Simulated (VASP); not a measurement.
# Zn (P-6m2) in VASP: further runs

Runs on Zn. Level: PBE. Tasks: single point, relaxation of cell and atoms.

Program: VASP 6.6.1. These are calculated values, not measurements. Logs are shortened: lines on timing, memory, paths and dates and some standing lists are left out, and cuts for length are marked.

## 1. The cell of the first run

The structure is hexagonal, space group P-6m2 (No. 187). Conventional cell: a = 2.766 Å, b = 2.766 Å, c = 8.948 Å, α = 90.00°, β = 90.00°, γ = 120.00°. Zn (site symmetry -6m2) has 12 Zn at 2.77 to 2.78 Å within 3.6 Å. Within 3.6 Å of Zn (site symmetry 3m) lie 9 Zn at 2.77 to 2.78 Å.

## 2. Single point, PBE

File INCAR:

```
SYSTEM = Zn
  PREC = Accurate
  ENCUT = 500
  EDIFF = 1E-6
  ISMEAR = 0
  SIGMA = 0.1
  LREAL = .False.
  LASPH = .True.
  NELM = 120
  ALGO = Normal
  ISIF = 2
  LWAVE = .False.
  LCHARG = .True.
  GGA = PE
  LELF = .True.
  LVHAR = .True.
  NBANDS = 25
  GGA_COMPAT = .False.
```

File KPOINTS:

```
regular mesh
0
Gamma
  6 6 2
  0 0 0
```

File POSCAR:

```
Zn
1.0
    2.7656674698      0.0000000000      0.0000000000
   -1.3828337349      2.3951382872      0.0000000000
    0.0000000000      0.0000000000      8.9475997993
Zn
3
Direct
    0.0000000000      0.0000000000      0.5000000000
    0.6666666667      0.3333333333      0.2461803767
    0.6666666667      0.3333333333      0.7538196233
```

Potentials or basis: VASP PAW PBE potentials, release 64 (Zn).

Run with:

```sh
$ cat potpaw_PBE.64/Zn/POTCAR > POTCAR
$ mpirun -np 1 vasp_std > vasp.out
```

OUTCAR:

```text
SYSTEM = Zn
   PREC = Accurate
   ENCUT = 500
   EDIFF = 1E-6
   ISMEAR = 0
   LREAL = .False.
   LASPH = .True.
   NELM = 120
   ISIF = 2
   GGA = PE

 ion  position               nearest neighbor table
   1  0.000  0.000  0.500-   2 2.78   3 2.78   2 2.78   3 2.78   2 2.78   3 2.78
   2  0.667  0.333  0.246-   1 2.78   1 2.78   1 2.78
   3  0.667  0.333  0.754-   1 2.78   1 2.78   1 2.78

  LATTYP: Found a hexagonal cell.
 ALAT       =     2.7656674698
 C/A-ratio  =     3.2352406415

  Lattice vectors:

 A1 = (   2.7656674698,   0.0000000000,   0.0000000000)
 A2 = (  -1.3828337349,   2.3951382872,   0.0000000000)
 A3 = (   0.0000000000,   0.0000000000,   8.9475997993)

Analysis of symmetry for initial positions (statically):
=====================================================================
 Subroutine PRICEL returns:
 Original cell was already a primitive cell.

 Routine SETGRP: Setting up the symmetry group for a
 hexagonal supercell.

 Subroutine GETGRP returns: Found 12 space group operations
 (whereof 12 operations were pure point group operations)
 out of a pool of 24 trial point group operations.

The static configuration has the point symmetry D_3h.

Analysis of symmetry for dynamics (positions and initial velocities):
=====================================================================
 Subroutine PRICEL returns:
 Original cell was already a primitive cell.

 Routine SETGRP: Setting up the symmetry group for a
 hexagonal supercell.

 Subroutine GETGRP returns: Found 12 space group operations
 (whereof 12 operations were pure point group operations)
 out of a pool of 24 trial point group operations.

The dynamic configuration has the point symmetry D_3h.

 Subroutine INISYM returns: Found 12 space group operations
 (whereof 12 operations are pure point group operations),
 and found     1 'primitive' translations

----------------------------------------------------------------------------------------

                                     Primitive cell

  volume of cell :      59.2703

  direct lattice vectors                    reciprocal lattice vectors
     2.765667470  0.000000000  0.000000000     0.361576368  0.208756214  0.000000000
    -1.382833735  2.395138287  0.000000000     0.000000000  0.417512427  0.000000000
     0.000000000  0.000000000  8.947599799     0.000000000  0.000000000  0.111761816

  length of vectors
     2.765667470  2.765667470  8.947599799     0.417512427  0.417512427  0.111761816

  position of ions in fractional coordinates (direct lattice)
     0.000000000  0.000000000  0.500000000
     0.666666667  0.333333333  0.246180377
     0.666666667  0.333333333  0.753819623

  ion indices of the primitive-cell ions
   primitive index   ion index
                 1           1
                 2           2
                 3           3

----------------------------------------------------------------------------------------

 KPOINTS: regular mesh

Automatic generation of k-mesh.
 Grid dimensions read from file:
 generate k-points for:    6    6    2

 Generating k-lattice:

  Cartesian coordinates                     Fractional coordinates (reciprocal lattice)
     0.060262728  0.034792702  0.000000000     0.166666667  0.000000000  0.000000000
     0.000000000  0.069585405  0.000000000     0.000000000  0.166666667  0.000000000
     0.000000000  0.000000000  0.055880908     0.000000000  0.000000000  0.500000000

  Length of vectors
     0.069585405  0.069585405  0.055880908

  Shift w.r.t. Gamma in fractional coordinates (k-lattice)
     0.000000000  0.000000000  0.000000000

 Subroutine IBZKPT returns following result:
 ===========================================

 Found     14 irreducible k-points:

 Following reciprocal coordinates:
            Coordinates               Weight
  0.000000  0.000000  0.000000      1.000000
  0.166667  0.000000  0.000000      6.000000
  0.333333  0.000000  0.000000      6.000000
  0.500000 -0.000000  0.000000      3.000000
  0.166667  0.166667  0.000000      6.000000
  0.333333  0.166667  0.000000     12.000000
  0.333333  0.333333  0.000000      2.000000
  0.000000  0.000000  0.500000      1.000000
  0.166667  0.000000  0.500000      6.000000
  0.333333  0.000000  0.500000      6.000000
  0.500000 -0.000000  0.500000      3.000000
  0.166667  0.166667  0.500000      6.000000
  0.333333  0.166667  0.500000     12.000000
  0.333333  0.333333  0.500000      2.000000
   k-points           NKPTS =     14   k-points in BZ     NKDIM =     14   number of bands    NBANDS=     25
   number of dos      NEDOS =    301   number of ions     NIONS =      3
   total plane-waves  NPLWV =  28000
   dimension x,y,z NGX =    20 NGY =   20 NGZ =   70
   dimension x,y,z NGXF=    40 NGYF=   40 NGZF=  140
   ions per type =               3
   NGX,Y,Z   is equivalent  to a cutoff of  12.02, 12.02, 13.01 a.u.
   NGXF,Y,Z  is equivalent  to a cutoff of  24.04, 24.04, 26.01 a.u.
 SYSTEM =  Zn
   PREC   = accura    normal or accurate (medium, high low for compatibility)
   ISTART =      0    job   : 0-new  1-cont  2-samecut
   ICHARG =      2    charge: 1-file 2-atom 10-const
   ISPIN  =      1    spin polarized calculation?
   LNONCOLLINEAR =      F non collinear calculations
   LSORBIT =      F    spin-orbit coupling
   LASPH  =      T    aspherical Exc in radial PAW
   ENCUT  =  500.0 eV  36.75 Ry    6.06 a.u.   5.04  5.04 16.31*2*pi/ulx,y,z
   NELM   =    120;   NELMIN=  2; NELMDL= -5     # of ELM steps
   EDIFF  = 0.1E-05   stopping-criterion for ELM
   LREAL  =      F    real-space projection
   EDIFFG = 0.1E-04   stopping-criterion for IOM
   NSW    =      0    number of steps for IOM
   IBRION =     -1    ionic relax: 0-MD 1-quasi-New 2-CG
   NFREE  =      0    steps in history (QN), initial steepest desc. (CG)
   ISIF   =      2    stress and relaxation
   ISYM   =      2    0-nonsym 1-usesym 2-fastsym
   POTIM  = 0.5000    time-step for ionic-motion
   TEBEG  =    0.0;   TEEND  =   0.0 temperature during run
   PSTRESS=    0.0 pullay stress
   NELECT =      36.0000    total number of electrons
   NUPDOWN=      -1.0000    fix difference up-down
   EMIN   =  10.00;   EMAX   =-10.00  energy-range for DOS
   EFERMI =   0.00;   METHOD = LEGACY
   ISMEAR =     0;   SIGMA  =   0.10  broadening in eV -4-tet -1-fermi 0-gaus
   EFERMI_NEDOS =   21; number of points for ismear=-14 and -15
   IALGO  =     38    algorithm
   IMIX   =      4    mixing-type and parameters
     AMIX     =   0.40;   BMIX     =  1.00
     AMIX_MAG =   1.60;   BMIX_MAG =  1.00
  volume/ion in A,a.u.               =      19.76       133.33
  Fermi-wavevector in a.u.,A,eV,Ry     =   1.386426  2.619965 26.152799  1.922176
  Thomas-Fermi vector in A             =   2.510743
   LORBIT       =      0    0 simple, 1 ext, 2 COOP (PROOUT), +10 PAW based schemes
   GGA     = PE    functional components
   LHFCALC =     F    Hartree Fock is set to
   AEXX    =    0.0000 exact exchange contribution
   IVDW    =     0    specifies the selected vdW correction
   LEPSILON=     F    determine dielectric tensor
   LRPA    =     F    only Hartree local field effects (RPA)
 non-spin polarized calculation
 Gauss-broadening in eV      SIGMA  =   0.10
  energy-cutoff  :      500.00
  volume of cell :       59.27
 maximum number of plane-waves:      1533
   NGX = 11   NGY = 11   NGZ = 33

 number of electron      35.9999988 magnetization

 Free energy of the ion-electron system (eV)
  ---------------------------------------------------
  ext. energy  EPLUGINS =         0.00000000
  ---------------------------------------------------
  free energy    TOTEN  =        -2.77189872 eV

  energy without entropy =       -2.76068051  energy(sigma->0) =       -2.76628962

 E-fermi :   1.5343     XC(G=0):  -9.8957

 val. band max:        1.4618634097   @ k =   0.1667   0.0000   0.0000
 cond. band min:       1.5800319178   @ k =   0.3333   0.3333   0.0000
 fundamental gap:      0.1181685081
 Fermi energy:         1.5342623845

 k-point     1 :       0.0000    0.0000    0.0000
  band No.  band energies     occupation
      1      -8.4231      2.00000
      2      -6.9404      2.00000
      3      -6.9016      2.00000
      4      -6.2691      2.00000
      5      -6.2691      2.00000
      6      -6.2009      2.00000
[... 17 lines left out ...]
     24      17.1648      0.00000
     25      18.8343      0.00000

 k-point     2 :       0.1667    0.0000    0.0000
  band No.  band energies     occupation
      1      -7.7189      2.00000
      2      -6.6865      2.00000
      3      -6.5349      2.00000
      4      -6.3368      2.00000
      5      -6.2486      2.00000
      6      -6.1528      2.00000
[... 17 lines left out ...]
     24      13.0177      0.00000
     25      14.1258      0.00000

 k-point     3 :       0.3333    0.0000    0.0000
  band No.  band energies     occupation
      1      -6.8405      2.00000
      2      -6.6448      2.00000
      3      -6.6088      2.00000
      4      -6.3557      2.00000
      5      -6.2594      2.00000
      6      -6.0833      2.00000
[... 17 lines left out ...]
     24      11.5696      0.00000
     25      12.6733      0.00000

 k-point     4 :       0.5000   -0.0000    0.0000
  band No.  band energies     occupation
      1      -6.8831      2.00000
      2      -6.7673      2.00000
      3      -6.6391      2.00000
      4      -6.4485      2.00000
      5      -6.3230      2.00000
      6      -6.1219      2.00000
[... 17 lines left out ...]
     24       9.3648      0.00000
     25      10.1695      0.00000

 k-point     5 :       0.1667    0.1667    0.0000
  band No.  band energies     occupation
      1      -6.7477      2.00000
      2      -6.5198      2.00000
      3      -6.5188      2.00000
      4      -6.4263      2.00000
      5      -6.1566      2.00000
      6      -6.1023      2.00000
[... 17 lines left out ...]
     24      10.1296      0.00000
     25      12.1097      0.00000

 k-point     6 :       0.3333    0.1667    0.0000
  band No.  band energies     occupation
      1      -6.6696      2.00000
      2      -6.6612      2.00000
      3      -6.5311      2.00000
      4      -6.2850      2.00000
      5      -6.2359      2.00000
      6      -6.2125      2.00000
[... 17 lines left out ...]
     24       8.3878      0.00000
     25       8.4045      0.00000

 k-point     7 :       0.3333    0.3333    0.0000
  band No.  band energies     occupation
      1      -6.5468      2.00000
      2      -6.4566      2.00000
      3      -6.4564      2.00000
      4      -6.3760      2.00000
      5      -6.3174      2.00000
      6      -6.0086      2.00000
[... 17 lines left out ...]
     24       5.9453      0.00000
     25       8.8933      0.00000

 k-point     8 :       0.0000    0.0000    0.5000
  band No.  band energies     occupation
      1      -8.4021      2.00000
      2      -6.9825      2.00000
      3      -6.8954      2.00000
      4      -6.2691      2.00000
      5      -6.2691      2.00000
      6      -6.1974      2.00000
[... 17 lines left out ...]
     24      17.1917      0.00000
     25      18.4015      0.00000

 k-point     9 :       0.1667    0.0000    0.5000
  band No.  band energies     occupation
      1      -7.7005      2.00000
      2      -6.6845      2.00000
      3      -6.5546      2.00000
      4      -6.3354      2.00000
      5      -6.2515      2.00000
      6      -6.1517      2.00000
[... 17 lines left out ...]
     24      14.1538      0.00000
     25      15.5746      0.00000

 k-point    10 :       0.3333    0.0000    0.5000
  band No.  band energies     occupation
      1      -6.8391      2.00000
      2      -6.6482      2.00000
      3      -6.6076      2.00000
      4      -6.3566      2.00000
      5      -6.2559      2.00000
      6      -6.0835      2.00000
[... 17 lines left out ...]
     24       9.7979      0.00000
     25      11.5978      0.00000

 k-point    11 :       0.5000   -0.0000    0.5000
  band No.  band energies     occupation
      1      -6.8824      2.00000
      2      -6.7696      2.00000
      3      -6.6369      2.00000
      4      -6.4498      2.00000
      5      -6.3188      2.00000
      6      -6.1222      2.00000
[... 17 lines left out ...]
     24      10.6762      0.00000
     25      11.3252      0.00000

 k-point    12 :       0.1667    0.1667    0.5000
  band No.  band energies     occupation
      1      -6.7422      2.00000
      2      -6.5230      2.00000
      3      -6.5176      2.00000
      4      -6.4261      2.00000
      5      -6.1607      2.00000
      6      -6.1032      2.00000
[... 17 lines left out ...]
     24       9.6516      0.00000
     25      10.1803      0.00000

 k-point    13 :       0.3333    0.1667    0.5000
  band No.  band energies     occupation
      1      -6.6687      2.00000
      2      -6.6627      2.00000
      3      -6.5300      2.00000
      4      -6.2865      2.00000
      5      -6.2391      2.00000
      6      -6.2091      2.00000
[... 17 lines left out ...]
     24       8.2185      0.00000
     25       9.7366      0.00000

 k-point    14 :       0.3333    0.3333    0.5000
  band No.  band energies     occupation
      1      -6.5474      2.00000
      2      -6.4582      2.00000
      3      -6.4562      2.00000
      4      -6.3740      2.00000
      5      -6.3172      2.00000
      6      -6.0103      2.00000
[... 17 lines left out ...]
     24       6.3162      0.00000
     25       7.6124      0.00000

------------------------ aborting loop because EDIFF is reached ----------------------------------------

  FORCE on cell =-STRESS in cart. coord.  units (eV):
  Direction    XX          YY          ZZ          XY          YZ          ZX
  --------------------------------------------------------------------------------------
  -------------------------------------------------------------------------------------
  Total       -1.9503360     -1.9503360      0.8905833     -0.0000000      0.0000000      0.0000000
  in kB      -52.7209133    -52.7209133     24.0739881     -0.0000000      0.0000000      0.0000000
  external PRESSURE =     -27.1226128 kB  Pullay stress =       0.0000000 kB

 VOLUME and BASIS-vectors are now :
 -----------------------------------------------------------------------------
  energy-cutoff  :      500.00
  volume of cell :       59.27
      direct lattice vectors                 reciprocal lattice vectors
     2.765667470  0.000000000  0.000000000     0.361576368  0.208756214  0.000000000
    -1.382833735  2.395138287  0.000000000     0.000000000  0.417512427  0.000000000
     0.000000000  0.000000000  8.947599799     0.000000000  0.000000000  0.111761816

 POSITION                                       TOTAL-FORCE (eV/Angst)
 -----------------------------------------------------------------------------------
      0.00000      0.00000      4.47380         0.000000      0.000000      0.000000
      1.38283      0.79838      2.20272        -0.000000      0.000000     -0.278832
      1.38283      0.79838      6.74488        -0.000000      0.000000      0.278832
 -----------------------------------------------------------------------------------
    total drift:                               -0.000007      0.000004      0.000000

  FREE ENERGIE OF THE ION-ELECTRON SYSTEM (eV)
  ---------------------------------------------------
  free  energy   TOTEN  =        -2.7718987232 eV

  energy  without entropy=       -2.7606805086  energy(sigma->0) =       -2.76628962
```

It took 43 s on 1 thread of AMD EPYC 7R13, shared host; peak memory 0.14 GiB.

Results:

```yaml
Free_energy: -2.7719 eV
Pressure: -2.7 GPa
Largest_force: 0.279 eV/Å
Band_gap_on_the_k_mesh: zero (band 18 reaches 1.69 eV, above the bottom of band 19 at -0.69 eV)
```

Forces on the atoms (eV/Å):
```
Zn   0.000  0.000  0.000
Zn   0.000  0.000 -0.279
Zn   0.000  0.000  0.279
```

Caveat: the k points lie up to 0.44 Å⁻¹ apart.

[end of part 1 of 2]
